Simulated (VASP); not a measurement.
# Ru: single point with r2SCAN

Crystal: Ru.

```
Ru
1.0
     2.31932    0.00000    0.00000
    -1.15966    2.00859    0.00000
     0.00000    0.00000    3.70768
Ru
2
Direct
  0.33333 0.66667 0.25000
  0.66667 0.33333 0.75000
```

```yaml
Program: VASP 6.6.1
Task: single point
Functional: r2SCAN
Potentials_or_basis: VASP PAW PBE potentials, release 64 (Ru_sv)
Cutoff: 620 eV
k_mesh: 16 × 16 × 9
Occupations: fermi-dirac, width 0.08 eV
Spin: no spin polarisation
Dipole_correction: no
Further_INCAR_settings: ALGO = Normal; EDIFF = 1e-06; NBANDS = 23
```

```
Pressure               : 420.7 GPa
Band gap on the k mesh : zero (bands 16 and 17 overlap by 6.71 eV)
```

Stress tensor (GPa, compression positive):
```
420.77   0.00   0.00
  0.00 420.77   0.00
  0.00   0.00 420.60
```

Levels at points of the mesh, in eV from the Fermi level:
```
           k point  band 12  band 13  band 14  band 15  band 16  band 17  band 18  band 19  band 20  band 21
(0.00, 0.00, 0.00)    -5.53    -5.31    -4.14    -4.14    -2.93    -2.93     1.98     1.98     2.90    14.32
(0.50, 0.00, 0.00)    -6.19    -3.88    -2.88    -2.15     2.94     3.80     3.81     7.97    11.17    14.17
```

It took 3 min on 1 thread of Intel(R) Xeon(R) Platinum 8259CL CPU @ 2.50GHz (Skylake/Cascade Lake), with other jobs on the host, peak memory 0.18 GiB.

Caveat: the cell stands under pressure; the PAW data sets were made with another functional, which shifts forces and pressure a little.
